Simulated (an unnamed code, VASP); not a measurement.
**Two plane-wave programs on MgZn2TeSe2**

```
Mg Zn Te Se
1.0
     4.54286    0.00000    0.00000
     0.00000    4.54286    0.00000
     0.00000    0.00000    5.97740
Mg Zn Te Se
1 2 1 2
Direct
  0.00000 0.00000 0.50000
  0.50000 0.50000 0.27076
  0.50000 0.50000 0.72924
  0.00000 0.00000 0.00000
  0.00000 0.50000 0.00000
  0.50000 0.00000 0.00000
```

Change from the starting cell: species swapped into the DyCr2Si2C type (P4/mmm, No. 123).

Alike in both runs: task relaxation of cell and atoms; functional PBE; k mesh 4 × 4 × 4; occupations gaussian, width 0.1 eV; no spin polarisation.

|  | VASP | unnamed code |
| --- | --- | --- |
| version | VASP 6.6.1 | unnamed code |
| potentials or method | VASP PAW PBE potentials, release 64 (Mg, Zn, Te, Se), cutoff 600 eV | scalar-relativistic, plane waves, PAW |
| valence electrons in the cell | 44 | 82 |

```tsv
	VASP	unnamed code	unnamed code less VASP
gap on the k mesh at the Fermi level, each at its own relaxed structure (eV)	none	none	-
relaxed volume (Å³/atom)	27.92	27.90	-0.021
relaxed cell length with the largest relative difference (Å)	5.335	5.327	-0.0078
```

A gap of «none» marks a metal or a gap that the smearing closes. VASP's potentials hold 44 valence electrons a cell and the unnamed code's 82, so a difference there can come from the potentials and not from the codes.

Neither program's run includes spin-orbit coupling. Noted on VASP's run: the volume moved by over 15 %.

Run times:

|  | VASP | unnamed code |
| --- | --- | --- |
| wall time | not given | 116 s |
| run on | 1 core | 1 thread |
| processor | Intel Xeon 6975P-C (Granite Rapids) | Intel Xeon Platinum 8375C (Ice Lake) |
| launch command | `mpirun -np 1 vasp_std > vasp.out` | `dft run input.yaml --threads 1 --pin off --max-ram 2560MiB --backend cpu --events-out ev --progress --plain --runs-dir out` |

Each time is that of a single run on a host shared with other jobs, which can slow it. The unnamed code's time covers its whole relaxation, of 11 steps. The unnamed code was a development build. These times show the scale of the cost.
